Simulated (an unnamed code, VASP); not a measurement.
# AlBSb2 in VASP and in the unnamed code

```
B Sb Al
1.0
     4.06741    0.00000    0.00000
     0.00000    4.06741    0.00000
     0.00000    0.00000    5.97361
B Sb Al
1 2 1
Direct
  0.00000 0.00000 0.00000
  0.00000 0.50000 0.21348
  0.50000 0.00000 0.78652
  0.50000 0.50000 0.50000
```

Alike in both runs: task single point; functional PBE; k mesh 6 × 6 × 4; occupations fermi-dirac, width 0.02 eV; no spin polarisation.

```csv
,VASP,unnamed code
version,VASP 6.6.1,unnamed code
potentials or method,"VASP PAW PBE potentials, release 64 (B, Sb, Al)","plane waves, PAW"
plane-wave cutoff (eV),520,420
valence electrons in the cell,16,36
```

```csv
,VASP,unnamed code,unnamed code less VASP
pressure (GPa),-1.6,-1.8,-0.20
rms of the force components (eV/Å),0.010,0.010,+0.0005
```

VASP's potentials hold 16 valence electrons a cell and the unnamed code's 36, so a difference there can come from the potentials and not from the codes.

Spin-orbit coupling is off throughout.

How long it took:

|  | VASP | unnamed code |
| --- | --- | --- |
| wall time | not given | 3.4 s |
| run on | 1 core | 2 threads |
| processor | AMD EPYC 9R45 (Zen 5) | Arm Neoverse V1 |
| launch command | `mpirun -np 1 vasp_std > vasp.out` | `dft run input.yaml --threads 2 --pin off --max-ram 2764MiB --backend cpu --events-out ev --progress --plain --runs-dir out` |

Each time is that of a single run on a host shared with other jobs, which can slow it. A time includes anything else that the run computed. The unnamed code was a development build.
